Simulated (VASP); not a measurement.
# TiSi in VASP: further runs, part 3 of 3

VASP 6.6.1.

## Step 5: Single point, LDA

INCAR

```
  PREC = Accurate
  ENCUT = 500
  EDIFF = 1E-6
  ISMEAR = -1
  SIGMA = 0.1
  LREAL = F
  LASPH = T
  NELM = 120
  ALGO = Normal
  ISIF = 2
  LWAVE = F
  LCHARG = T
  LELF = T
  LVHAR = T
  NBANDS = 15
  GGA_COMPAT = F
```

KPOINTS

```
regular mesh
0
Gamma
  4 5 5
```

POSCAR

```
TiSi
1.0
    3.7989490000      0.0000000000      0.0000000000
    0.0000000000      1.8066970000      2.1394810000
    0.0000000000     -1.8066970000      2.1394810000
Ti Si
1 1
Direct
    0.0063609158      0.0200097713      0.0326180286
    0.5033425476      0.5402137926      0.5524879757
```

Potentials or basis: VASP PAW LDA potentials, release 64 (Ti_sv, Si).

Launch:

```bash
> cat potpaw_LDA.64/Ti_sv/POTCAR potpaw_LDA.64/Si/POTCAR > POTCAR
> mpirun -np 1 vasp_std > vasp.out
```

OUTCAR:

```text
PREC = Accurate
   ENCUT = 500
   EDIFF = 1E-6
   ISMEAR = -1
   LREAL = F
   LASPH = T
   NELM = 120
   ISIF = 2

 ion  position               nearest neighbor table
   1  0.006  0.020  0.033-   2 2.61   2 2.62   2 2.63   2 2.63   2 2.79   2 2.81   2 2.92   2 2.93

   2  0.503  0.540  0.552-   1 2.61   1 2.62   1 2.63   1 2.63   1 2.79   1 2.81   1 2.92   1 2.93

  LATTYP: Found a base centered orthorhombic cell.
 ALAT       =     3.6133940000
 B/A-ratio  =     1.1841946934
 C/A-ratio  =     1.0513519976

  Lattice vectors:

 A1 = (   0.0000000000,   1.8066970000,  -2.1394810000)
 A2 = (   0.0000000000,   1.8066970000,   2.1394810000)
 A3 = (   3.7989490000,   0.0000000000,   0.0000000000)

Analysis of symmetry for initial positions (statically):
=====================================================================
 Subroutine PRICEL returns:
 Original cell was already a primitive cell.

 Routine SETGRP: Setting up the symmetry group for a
 base centered orthorhombic supercell.

 Subroutine GETGRP returns: Found  1 space group operations
 (whereof  1 operations were pure point group operations)
 out of a pool of  8 trial point group operations.

The static configuration has the point symmetry C_1 .

Analysis of symmetry for dynamics (positions and initial velocities):
=====================================================================
 Subroutine PRICEL returns:
 Original cell was already a primitive cell.

 Routine SETGRP: Setting up the symmetry group for a
 base centered orthorhombic supercell.

 Subroutine GETGRP returns: Found  1 space group operations
 (whereof  1 operations were pure point group operations)
 out of a pool of  8 trial point group operations.

The dynamic configuration has the point symmetry C_1 .

 Subroutine INISYM returns: Found  1 space group operations
 (whereof  1 operations are pure point group operations),
 and found     1 'primitive' translations

----------------------------------------------------------------------------------------

                                     Primitive cell

  volume of cell :      29.3689

  direct lattice vectors                    reciprocal lattice vectors
     3.798949000  0.000000000  0.000000000     0.263230699  0.000000000  0.000000000
     0.000000000  1.806697000  2.139481000     0.000000000  0.276748121  0.233701538
     0.000000000 -1.806697000  2.139481000     0.000000000 -0.276748121  0.233701538

  length of vectors
     3.798949000  2.800273736  2.800273736     0.263230699  0.362223593  0.362223593

  position of ions in fractional coordinates (direct lattice)
     0.006360916  0.020009771  0.032618029
     0.503342548  0.540213793  0.552487976

  ion indices of the primitive-cell ions
   primitive index   ion index
                 1           1
                 2           2

----------------------------------------------------------------------------------------

 KPOINTS: regular mesh

Automatic generation of k-mesh.
 Grid dimensions read from file:
 generate k-points for:    4    5    5

 Generating k-lattice:

  Cartesian coordinates                     Fractional coordinates (reciprocal lattice)
     0.065807675  0.000000000  0.000000000     0.250000000  0.000000000  0.000000000
     0.000000000  0.055349624  0.046740308     0.000000000  0.200000000  0.000000000
     0.000000000 -0.055349624  0.046740308     0.000000000  0.000000000  0.200000000

  Length of vectors
     0.065807675  0.072444719  0.072444719

  Shift w.r.t. Gamma in fractional coordinates (k-lattice)
     0.000000000  0.000000000  0.000000000

 Subroutine IBZKPT returns following result:
 ===========================================

 Found     51 irreducible k-points:

 Following reciprocal coordinates:
            Coordinates               Weight
  0.000000  0.000000  0.000000      1.000000
  0.250000  0.000000  0.000000      2.000000
  0.500000  0.000000  0.000000      1.000000
  0.000000  0.200000  0.000000      2.000000
  0.000000 -0.000000 -0.200000      2.000000
  0.250000  0.200000  0.000000      2.000000
[... 16 lines left out ...]
  0.500000  0.200000  0.200000      2.000000
  0.000000  0.400000  0.200000      2.000000
 [... further k-points ...]
   k-points           NKPTS =     51   k-points in BZ     NKDIM =     51   number of bands    NBANDS=     15
   number of dos      NEDOS =    301   number of ions     NIONS =      2
   total plane-waves  NPLWV =  11200
   dimension x,y,z NGX =    28 NGY =   20 NGZ =   20
   dimension x,y,z NGXF=    56 NGYF=   40 NGZF=   40
   ions per type =               1   1
   NGX,Y,Z   is equivalent  to a cutoff of  12.25, 11.87, 11.87 a.u.
   NGXF,Y,Z  is equivalent  to a cutoff of  24.51, 23.75, 23.75 a.u.
 SYSTEM =  unknown system
   PREC   = accura    normal or accurate (medium, high low for compatibility)
   ISTART =      0    job   : 0-new  1-cont  2-samecut
   ICHARG =      2    charge: 1-file 2-atom 10-const
   ISPIN  =      1    spin polarized calculation?
   LNONCOLLINEAR =      F non collinear calculations
   LSORBIT =      F    spin-orbit coupling
   LASPH  =      T    aspherical Exc in radial PAW
   ENCUT  =  500.0 eV  36.75 Ry    6.06 a.u.   6.93  5.11  5.11*2*pi/ulx,y,z
   NELM   =    120;   NELMIN=  2; NELMDL= -5     # of ELM steps
   EDIFF  = 0.1E-05   stopping-criterion for ELM
   LREAL  =      F    real-space projection
   EDIFFG = 0.1E-04   stopping-criterion for IOM
   NSW    =      0    number of steps for IOM
   IBRION =     -1    ionic relax: 0-MD 1-quasi-New 2-CG
   NFREE  =      0    steps in history (QN), initial steepest desc. (CG)
   ISIF   =      2    stress and relaxation
   ISYM   =      2    0-nonsym 1-usesym 2-fastsym
   POTIM  = 0.5000    time-step for ionic-motion
   TEBEG  =    0.0;   TEEND  =   0.0 temperature during run
   PSTRESS=    0.0 pullay stress
   NELECT =      16.0000    total number of electrons
   NUPDOWN=      -1.0000    fix difference up-down
   EMIN   =  10.00;   EMAX   =-10.00  energy-range for DOS
   EFERMI =   0.00;   METHOD = LEGACY
   ISMEAR =    -1;   SIGMA  =   0.10  broadening in eV -4-tet -1-fermi 0-gaus
   EFERMI_NEDOS =   21; number of points for ismear=-14 and -15
   IALGO  =     38    algorithm
   IMIX   =      4    mixing-type and parameters
     AMIX     =   0.40;   BMIX     =  1.00
     AMIX_MAG =   1.60;   BMIX_MAG =  1.00
  volume/ion in A,a.u.               =      14.68        99.10
  Fermi-wavevector in a.u.,A,eV,Ry     =   1.337065  2.526686 24.323706  1.787742
  Thomas-Fermi vector in A             =   2.465642
   LORBIT       =      0    0 simple, 1 ext, 2 COOP (PROOUT), +10 PAW based schemes
   GGA     = CA    functional components
   LHFCALC =     F    Hartree Fock is set to
   AEXX    =    0.0000 exact exchange contribution
   IVDW    =     0    specifies the selected vdW correction
   LEPSILON=     F    determine dielectric tensor
   LRPA    =     F    only Hartree local field effects (RPA)
 non-spin polarized calculation
  energy-cutoff  :      500.00
  volume of cell :       29.37
 maximum number of plane-waves:       760
   NGX = 13   NGY = 11   NGZ = 11

 number of electron      15.9999998 magnetization

 Free energy of the ion-electron system (eV)
  ---------------------------------------------------
  ext. energy  EPLUGINS =         0.00000000
  ---------------------------------------------------
  free energy    TOTEN  =       -15.68468025 eV

  energy without entropy =      -15.62670945  energy(sigma->0) =      -15.65569485

 E-fermi :   9.7751     XC(G=0): -11.9092

 val. band max:        9.7732144002   @ k =   0.2500   0.4000   0.4000
 cond. band min:       9.7823753016   @ k =   0.0000   0.4000   0.4000
 fundamental gap:      0.0091609013
 Fermi energy:         9.7750947249

 k-point     1 :       0.0000    0.0000    0.0000
  band No.  band energies     occupation
      1     -46.1373      2.00000
      2     -22.9144      2.00000
      3     -22.5198      2.00000
      4     -22.4231      2.00000
      5      -1.6744      2.00000
      6       7.5304      2.00000
      7       8.3718      2.00000
      8       8.7995      1.99988
      9      11.4942      0.00000
     10      12.1698      0.00000
     11      12.6183      0.00000
     12      15.0281      0.00000
     13      15.8538      0.00000
     14      16.2923      0.00000
[... 401 lines left out ...]
      2     -22.9372      2.00000
      3     -22.8301      2.00000
      4     -22.6107      2.00000
      5       1.5100      2.00000
      6       6.0865      2.00000
      7       7.8052      2.00000
      8       9.7183      1.27664
      9       9.8413      0.68062
     10      10.7717      0.00009
     11      13.2060      0.00000
     12      14.6683      0.00000
     13      15.4749      0.00000
     14      16.2605      0.00000
     15      18.6095      0.00000

 [... further k-points ...]
[... 5 lines left out ...]
  --------------------------------------------------------------------------------------
  -------------------------------------------------------------------------------------
  Total       -1.7960854     -1.0641506     -1.1944267     -0.0001154     -0.0001453     -0.0167175
  in kB      -97.9829149    -58.0532423    -65.1602717     -0.0062959     -0.0079262     -0.9119992
  external PRESSURE =     -73.7321430 kB  Pullay stress =       0.0000000 kB

 VOLUME and BASIS-vectors are now :
 -----------------------------------------------------------------------------
  energy-cutoff  :      500.00
  volume of cell :       29.37
      direct lattice vectors                 reciprocal lattice vectors
     3.798949000  0.000000000  0.000000000     0.263230699  0.000000000  0.000000000
     0.000000000  1.806697000  2.139481000     0.000000000  0.276748121  0.233701538
     0.000000000 -1.806697000  2.139481000     0.000000000 -0.276748121  0.233701538

 POSITION                                       TOTAL-FORCE (eV/Angst)
 -----------------------------------------------------------------------------------
      0.02416     -0.02278      0.11260        -0.081942      0.003563      0.046361
      1.91217     -0.02218      2.33781         0.081942     -0.003563     -0.046361
 -----------------------------------------------------------------------------------
    total drift:                               -0.000153     -0.000011     -0.000132

  FREE ENERGIE OF THE ION-ELECTRON SYSTEM (eV)
  ---------------------------------------------------
  free  energy   TOTEN  =       -15.6846802461 eV

  energy  without entropy=      -15.6267094523  energy(sigma->0) =      -15.65569485
```

OSZICAR:

```text
N       E                     dE             d eps       ncg     rms          rms(c)
DAV:   1     0.102816852453E+03    0.10282E+03   -0.71872E+03  1537   0.115E+03
DAV:   2    -0.109106172456E+02   -0.11373E+03   -0.10811E+03  1628   0.307E+02
DAV:   3    -0.171764520479E+02   -0.62658E+01   -0.61475E+01  2402   0.648E+01
DAV:   4    -0.173309418270E+02   -0.15449E+00   -0.15416E+00  1693   0.942E+00
DAV:   5    -0.173364859773E+02   -0.55442E-02   -0.55435E-02  2278   0.168E+00    0.111E+01
DAV:   6    -0.159715629605E+02    0.13649E+01   -0.50643E+00  1874   0.308E+01    0.414E+00
DAV:   7    -0.157126517076E+02    0.25891E+00   -0.69180E-01  1705   0.113E+01    0.278E+00
DAV:   8    -0.156924789640E+02    0.20173E-01   -0.15442E-01  1894   0.423E+00    0.904E-01
DAV:   9    -0.156849379492E+02    0.75410E-02   -0.33964E-02  1719   0.267E+00    0.356E-01
DAV:  10    -0.156847211468E+02    0.21680E-03   -0.27322E-03  1901   0.614E-01    0.830E-02
DAV:  11    -0.156846850974E+02    0.36049E-04   -0.37374E-04  1852   0.171E-01    0.580E-02
DAV:  12    -0.156846815209E+02    0.35764E-05   -0.32493E-05  1868   0.579E-02    0.137E-02
DAV:  13    -0.156846803091E+02    0.12118E-05   -0.20430E-06  1591   0.167E-02    0.283E-03
DAV:  14    -0.156846802461E+02    0.63009E-07   -0.25986E-07   912   0.514E-03
   1 F= -.15684680E+02 E0= -.15655695E+02  d E =-.579708E-01
```

Run time: 14 s. Hardware: 1 thread of Intel Xeon 8259CL, shared host; peak memory 0.14 GiB.

Results:

- Free energy: -15.6847 eV
- Pressure: -7.4 GPa
- Largest force: 0.094 eV/Å
- Band gap on the k mesh: zero (bands 8 and 9 overlap by 1.14 eV)

Forces in eV/Å, atoms in the order of the input:
```
Ti  -0.082  0.004  0.046
Si   0.082 -0.004 -0.046
```

Caveat: the k points lie up to 0.46 Å⁻¹ apart, too coarse for converged energies and pressures of a metal.

## Step 6: Overview

```csv
cell,gap on the mesh (eV),pressure (GPa),largest force (eV/Å)
"as given, atomic positions A",none,-7.4,0.06
"as given, atomic positions B",none,-7.4,0.07
"as given, atomic positions C",none,-7.4,0.08
"as given, atomic positions D",none,-7.4,0.09
```

Alike in all rows: task single point; level LDA; potentials or basis VASP PAW LDA potentials, release 64 (Ti_sv, Si); no spin polarisation; k mesh 4 × 5 × 5; cutoff (eV) 500; smearing fermi-dirac 0.1 eV.

Caveats: all runs use coarse meshes.

Total energies depend on the potentials used, so only differences within one code and one set of settings carry meaning.

The gap in the log of VASP goes by the Fermi energy; the results here count the filled bands.